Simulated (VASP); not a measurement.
# Zn7S8 (a cell with a defect) in VASP: single point with PBE

Aim: the single point of Zn7S8 (a cell with a defect) with PBE.

Program: VASP 6.6.1. These are calculated values, not measurements. Logs are shortened: lines on timing, memory, paths and dates and some standing lists are left out, and cuts for length are marked.

## 1. The cell of the first run

The cell holds a defect, 15 atoms: a = 7.697 Å, b = 7.697 Å, c = 7.697 Å, α = 60.00°, β = 60.00°, γ = 60.00°.

## 2. Single point, PBE, collinear spin (atoms taken out, then relaxed in part)

File INCAR:

```
ALGO = Normal
EDIFF = 1E-6
ENCUT = 520
GGA = PE
ISIF = 2
ISMEAR = 0
ISPIN = 2
LASPH = T
LCHARG = F
LORBIT = 11
LREAL = Auto
LWAVE = F
MAGMOM = 0 0 0 0 0 0 0 0.25 0.25 0 0.25 0 0.25 0 0
NBANDS = 83
NELECT = 133.0
NELM = 150
PREC = Accurate
SIGMA = 0.01
```

File KPOINTS:

```
k-points
0
Gamma
  2 2 2
```

File POSCAR:

```
Zn7S8
1.0
    0.0000000000      5.4423087610     -5.4423087610
    5.4423087610      5.4423087610      0.0000000000
    5.4423087610      0.0000000000     -5.4423087610
Zn S
7 8
Direct
    0.0093240803     -0.0102872166      0.0077783351
    0.4929521376      0.5062923096      0.0078435111
    0.4932068503     -0.0102160061      0.0077410189
    0.0094225177      0.5063023977      0.4912665266
    0.0092601606     -0.0101280794      0.4916358932
    0.4929368814      0.5062647589      0.4914436258
    0.5011801229     -0.0020361992      0.4996420581
    0.1239642883      0.1296820136      0.1223890315
    0.1238203176      0.6205260276      0.1221385623
    0.6269453557      0.1237693883      0.1223593889
    0.6333584232      0.6205710076      0.1222794729
    0.1238844364      0.1238119354      0.6253918285
    0.1237768488      0.6206419703      0.6317227165
    0.6269065184      0.1237945762      0.6253853770
    0.6269746808      0.6206973944      0.6253786223
```

Potentials or basis: VASP PAW PBE potentials, release 64 (Zn, S).

Launch:

```bash
$ cat potpaw_PBE.64/Zn/POTCAR potpaw_PBE.64/S/POTCAR > POTCAR
$ mpirun -np 1 vasp_std > vasp.out
```

OUTCAR:

```text
EDIFF = 1E-6
   ENCUT = 520
   GGA = PE
   ISIF = 2
   ISMEAR = 0
   ISPIN = 2
   LASPH = T
   LORBIT = 11
   LREAL = Auto
   NELECT = 133.0
   NELM = 150
   PREC = Accurate

 ion  position               nearest neighbor table
   1  0.009  0.990  0.008-   9 2.32   8 2.32  10 2.40  12 2.40
   2  0.493  0.506  0.008-  11 2.32   9 2.32  15 2.41  10 2.41
   3  0.493  0.990  0.008-  11 2.32   8 2.32  10 2.40  14 2.40
   4  0.009  0.506  0.491-   9 2.32  13 2.32  15 2.40  12 2.41
   5  0.009  0.990  0.492-  13 2.32   8 2.32  12 2.40  14 2.40
   6  0.493  0.506  0.491-  13 2.32  11 2.32  15 2.40  14 2.41
   7  0.501  0.998  0.500-  15 2.37  10 2.37  12 2.37  14 2.37
   8  0.124  0.130  0.122-   1 2.32   5 2.32   3 2.32
   9  0.124  0.621  0.122-   4 2.32   2 2.32   1 2.32
  10  0.627  0.124  0.122-   7 2.37   3 2.40   1 2.40   2 2.41
  11  0.633  0.621  0.122-   2 2.32   6 2.32   3 2.32
  12  0.124  0.124  0.625-   7 2.37   5 2.40   1 2.40   4 2.41
  13  0.124  0.621  0.632-   4 2.32   6 2.32   5 2.32
  14  0.627  0.124  0.625-   7 2.37   5 2.40   3 2.40   6 2.41
  15  0.627  0.621  0.625-   7 2.37   6 2.40   4 2.40   2 2.41

  LATTYP: Found a face centered cubic cell.
 ALAT       =    10.8846175220

  Lattice vectors:

 A1 = (   0.0000000000,   5.4423087610,  -5.4423087610)
 A2 = (   5.4423087610,   5.4423087610,   0.0000000000)
 A3 = (   5.4423087610,   0.0000000000,  -5.4423087610)

Analysis of symmetry for initial positions (statically):
=====================================================================
 Subroutine PRICEL returns:
 Original cell was already a primitive cell.

 Routine SETGRP: Setting up the symmetry group for a
 face centered cubic supercell.

 Subroutine GETGRP returns: Found  1 space group operations
 (whereof  1 operations were pure point group operations)
 out of a pool of 48 trial point group operations.

The static configuration has the point symmetry C_1 .

Analysis of symmetry for dynamics (positions and initial velocities):
=====================================================================
 Subroutine PRICEL returns:
 Original cell was already a primitive cell.

 Routine SETGRP: Setting up the symmetry group for a
 face centered cubic supercell.

 Subroutine GETGRP returns: Found  1 space group operations
 (whereof  1 operations were pure point group operations)
 out of a pool of 48 trial point group operations.

The dynamic configuration has the point symmetry C_1 .

Analysis of structural, dynamic, and magnetic symmetry:
=====================================================================
 Subroutine PRICEL returns:
 Original cell was already a primitive cell.

 Routine SETGRP: Setting up the symmetry group for a
 face centered cubic supercell.

 Subroutine GETGRP returns: Found  1 space group operations
 (whereof  1 operations were pure point group operations)
 out of a pool of 48 trial point group operations.

The overall configuration has the point symmetry C_1 .

 Subroutine INISYM returns: Found  1 space group operations
 (whereof  1 operations are pure point group operations),
 and found     1 'primitive' translations

----------------------------------------------------------------------------------------

                                     Primitive cell

  volume of cell :     322.3885

  direct lattice vectors                    reciprocal lattice vectors
     0.000000000  5.442308761 -5.442308761    -0.091872773  0.091872773 -0.091872773
     5.442308761  5.442308761  0.000000000     0.091872773  0.091872773  0.091872773
     5.442308761  0.000000000 -5.442308761     0.091872773 -0.091872773 -0.091872773

  length of vectors
     7.696586860  7.696586860  7.696586860     0.159128311  0.159128311  0.159128311

  position of ions in fractional coordinates (direct lattice)
     0.009324080  0.989712783  0.007778335
     0.492952138  0.506292310  0.007843511
     0.493206850  0.989783994  0.007741019
     0.009422518  0.506302398  0.491266527
     0.009260161  0.989871921  0.491635893
     0.492936881  0.506264759  0.491443626
     0.501180123  0.997963801  0.499642058
     0.123964288  0.129682014  0.122389031
     0.123820318  0.620526028  0.122138562
     0.626945356  0.123769388  0.122359389
     0.633358423  0.620571008  0.122279473
     0.123884436  0.123811935  0.625391828
     0.123776849  0.620641970  0.631722717
     0.626906518  0.123794576  0.625385377
     0.626974681  0.620697394  0.625378622

  ion indices of the primitive-cell ions
   primitive index   ion index
                 1           1
                 2           2
                 3           3
                 4           4
                 5           5
                 6           6
                 7           7
                 8           8
[... 46 lines left out ...]
   total plane-waves  NPLWV = 216000
   dimension x,y,z NGX =    60 NGY =   60 NGZ =   60
   dimension x,y,z NGXF=   120 NGYF=  120 NGZF=  120
   ions per type =               7   8
   NGX,Y,Z   is equivalent  to a cutoff of  12.96, 12.96, 12.96 a.u.
   NGXF,Y,Z  is equivalent  to a cutoff of  25.92, 25.92, 25.92 a.u.
 SYSTEM =  unknown system
   PREC   = accura    normal or accurate (medium, high low for compatibility)
   ISTART =      0    job   : 0-new  1-cont  2-samecut
   ICHARG =      2    charge: 1-file 2-atom 10-const
   ISPIN  =      2    spin polarized calculation?
   LNONCOLLINEAR =      F non collinear calculations
   LSORBIT =      F    spin-orbit coupling
   LASPH  =      T    aspherical Exc in radial PAW
   ENCUT  =  520.0 eV  38.22 Ry    6.18 a.u.  14.31 14.31 14.31*2*pi/ulx,y,z
   NELM   =    150;   NELMIN=  2; NELMDL= -5     # of ELM steps
   EDIFF  = 0.1E-05   stopping-criterion for ELM
   LREAL  =      T    real-space projection
   EDIFFG = 0.1E-04   stopping-criterion for IOM
   NSW    =      0    number of steps for IOM
   IBRION =     -1    ionic relax: 0-MD 1-quasi-New 2-CG
   NFREE  =      0    steps in history (QN), initial steepest desc. (CG)
   ISIF   =      2    stress and relaxation
   ISYM   =      2    0-nonsym 1-usesym 2-fastsym
   POTIM  = 0.5000    time-step for ionic-motion
   TEBEG  =    0.0;   TEEND  =   0.0 temperature during run
   PSTRESS=    0.0 pullay stress
   NELECT =     133.0000    total number of electrons
   NUPDOWN=      -1.0000    fix difference up-down
   EMIN   =  10.00;   EMAX   =-10.00  energy-range for DOS
   EFERMI =   0.00;   METHOD = LEGACY
   ISMEAR =     0;   SIGMA  =   0.01  broadening in eV -4-tet -1-fermi 0-gaus
   EFERMI_NEDOS =   21; number of points for ismear=-14 and -15
   IALGO  =     38    algorithm
   IMIX   =      4    mixing-type and parameters
     AMIX     =   0.40;   BMIX     =  1.00
     AMIX_MAG =   1.60;   BMIX_MAG =  1.00
  volume/ion in A,a.u.               =      21.49       145.04
  Fermi-wavevector in a.u.,A,eV,Ry     =   1.218706  2.303020 20.207968  1.485244
  Thomas-Fermi vector in A             =   2.353983
   LORBIT       =     11    0 simple, 1 ext, 2 COOP (PROOUT), +10 PAW based schemes
   GGA     = PE    functional components
   LHFCALC =     F    Hartree Fock is set to
   AEXX    =    0.0000 exact exchange contribution
   IVDW    =     0    specifies the selected vdW correction
   LEPSILON=     F    determine dielectric tensor
   LRPA    =     F    only Hartree local field effects (RPA)
 spin polarized calculation
 Gauss-broadening in eV      SIGMA  =   0.01
  energy-cutoff  :      520.00
  volume of cell :      322.39
 maximum number of plane-waves:      8694
 NGX is ok and might be reduce to    60

 number of electron     133.0000048 magnetization       0.2499482

 Free energy of the ion-electron system (eV)
  ---------------------------------------------------
  ext. energy  EPLUGINS =         0.00000000
  ---------------------------------------------------
  free energy    TOTEN  =       -48.07353972 eV

  energy without entropy =      -48.07130008  energy(sigma->0) =      -48.07241990

 E-fermi :   1.5466     XC(G=0):  -9.2851

 val. band max:        1.5424870674   @ k =   0.5000   0.0000   0.0000
 cond. band min:       1.7025122829   @ k =   0.0000   0.0000   0.0000
 fundamental gap:      0.1600252154
 Fermi energy:         1.5465750569

 spin component 1

 k-point     1 :       0.0000    0.0000    0.0000
  band No.  band energies     occupation
      1     -11.3199      1.00000
      2     -10.4947      1.00000
      3     -10.4946      1.00000
      4     -10.4943      1.00000
      5     -10.3007      1.00000
      6     -10.0277      1.00000
[... 637 lines left out ...]
     77       7.2457      0.00000
     78       7.4801      0.00000
 Fermi energy:         1.5465750569

 spin component 2

 k-point     1 :       0.0000    0.0000    0.0000
  band No.  band energies     occupation
      1     -11.3072      1.00000
      2     -10.4883      1.00000
      3     -10.4880      1.00000
      4     -10.4874      1.00000
      5     -10.2643      1.00000
      6      -9.9818      1.00000
[... 637 lines left out ...]
     77       7.2557      0.00000
     78       7.4912      0.00000
 [bands above 78 left out]

------------------------ aborting loop because EDIFF is reached ----------------------------------------

  FORCE on cell =-STRESS in cart. coord.  units (eV):
  Direction    XX          YY          ZZ          XY          YZ          ZX
  --------------------------------------------------------------------------------------
  -------------------------------------------------------------------------------------
  Total        5.1922039      5.1849239      5.1850350     -0.0074971     -0.0194549     -0.0146372
  in kB       25.8037480     25.7675689     25.7681209     -0.0372584     -0.0966854     -0.0727429
  external PRESSURE =      25.7798126 kB  Pullay stress =       0.0000000 kB

 VOLUME and BASIS-vectors are now :
 -----------------------------------------------------------------------------
  energy-cutoff  :      520.00
  volume of cell :      322.39
      direct lattice vectors                 reciprocal lattice vectors
     0.000000000  5.442308761 -5.442308761    -0.091872773  0.091872773 -0.091872773
     5.442308761  5.442308761  0.000000000     0.091872773  0.091872773  0.091872773
     5.442308761  0.000000000 -5.442308761     0.091872773 -0.091872773 -0.091872773

 POSITION                                       TOTAL-FORCE (eV/Angst)
 -----------------------------------------------------------------------------------
      5.42865      5.43707     -0.09308         0.001921      0.001005      0.007826
      2.79809      5.43820     -2.72548        -0.008229     -0.000524     -0.000055
      5.42884      8.07089     -2.72631         0.002016      0.007308      0.000701
      5.42908      2.80673     -2.72490         0.001562     -0.008925     -0.000593
      8.06282      5.43759     -2.72603         0.008405      0.000821      0.000974
      5.42984      5.43796     -5.35730         0.000767      0.000195     -0.008144
      8.15043      8.15880     -5.44678        -0.001019     -0.000650     -0.000622
      1.37185      1.38042     -1.34073         0.013904      0.014577      0.014425
      4.04181      4.05096     -1.33858        -0.015843     -0.016082      0.016493
      1.33951      4.08562     -4.07795         0.012394     -0.012929     -0.013255
      4.04282      6.82427     -4.11241        -0.015762      0.016347     -0.015014
      4.07740      1.34804     -4.07779        -0.013989      0.014953     -0.014772
      6.81576      4.05136     -4.11166         0.014432     -0.014336     -0.015238
      4.07727      4.08555     -6.81536        -0.013324     -0.014539      0.014293
      6.78153      6.79022     -6.81569         0.012765      0.012780      0.012980
 -----------------------------------------------------------------------------------
    total drift:                                0.006008      0.003429      0.004489

  FREE ENERGIE OF THE ION-ELECTRON SYSTEM (eV)
  ---------------------------------------------------
  free  energy   TOTEN  =       -48.0735397224 eV

  energy  without entropy=      -48.0713000839  energy(sigma->0) =      -48.07241990

 total charge

# of ion       s       p       d       tot
------------------------------------------
    1        0.522   0.465   9.793  10.780
    2        0.522   0.465   9.793  10.780
    3        0.522   0.465   9.793  10.780
    4        0.522   0.465   9.793  10.780
    5        0.522   0.465   9.793  10.780
    6        0.522   0.465   9.793  10.780
    7        0.515   0.459   9.797  10.772
    8        1.333   2.392   0.000   3.726
    9        1.333   2.393   0.000   3.726
   10        1.317   2.430   0.000   3.747
   11        1.333   2.393   0.000   3.726
   12        1.317   2.430   0.000   3.747
   13        1.333   2.393   0.000   3.726
   14        1.317   2.430   0.000   3.747
   15        1.317   2.430   0.000   3.747
--------------------------------------------------
tot         14.251  22.540  68.556 105.347

 magnetization (x)

# of ion       s       p       d       tot
------------------------------------------
    1       -0.001   0.001   0.003   0.003
    2       -0.001   0.000   0.003   0.002
    3       -0.001   0.001   0.003   0.003
    4       -0.001   0.001   0.003   0.002
    5       -0.001   0.001   0.003   0.003
    6       -0.001   0.001   0.003   0.002
    7       -0.000  -0.000  -0.000  -0.000
    8        0.001   0.038   0.000   0.040
    9        0.001   0.035   0.000   0.036
   10       -0.000   0.001   0.000   0.001
   11        0.001   0.035   0.000   0.037
   12       -0.000   0.001   0.000   0.001
   13        0.001   0.036   0.000   0.037
   14       -0.000   0.001   0.000   0.001
   15       -0.000   0.001   0.000   0.001
--------------------------------------------------
tot          0.001   0.152   0.016   0.169
```

It took 33 min on 1 thread of Intel Xeon 8259CL, shared host; peak memory 0.79 GiB.

What came out:

```yaml
Free_energy: -48.0735 eV
Largest_force: 0.028 eV/Å
Net_moment: 0.25 μB per cell
Site_moments: Zn +0.00, -0.00 (each value once); S +0.04, +0.00 (each value once) μB
Valence_electrons_inside_the_program's_atomic_spheres: Zn 10.78, 10.77 (each value once); S 3.73, 3.75 (each value once)
```

Forces on the atoms (eV/Å):
```
Zn   0.002  0.001  0.008
Zn  -0.008 -0.001  0.000
Zn   0.002  0.007  0.001
Zn   0.002 -0.009 -0.001
Zn   0.008  0.001  0.001
Zn   0.001  0.000 -0.008
Zn  -0.001 -0.001 -0.001
S    0.014  0.015  0.014
S   -0.016 -0.016  0.016
S    0.012 -0.013 -0.013
S   -0.016  0.016 -0.015
S   -0.014  0.015 -0.015
S    0.014 -0.014 -0.015
S   -0.013 -0.015  0.014
S    0.013  0.013  0.013
```

Caveat: the k points lie up to 0.50 Å⁻¹ apart; the cell carries a net charge on a neutralising background, which shifts energy and pressure; the cell differs from its parent crystal (atoms taken out, then relaxed in part); the cell is charged against a uniform background, so pressure and absolute levels hang on convention.
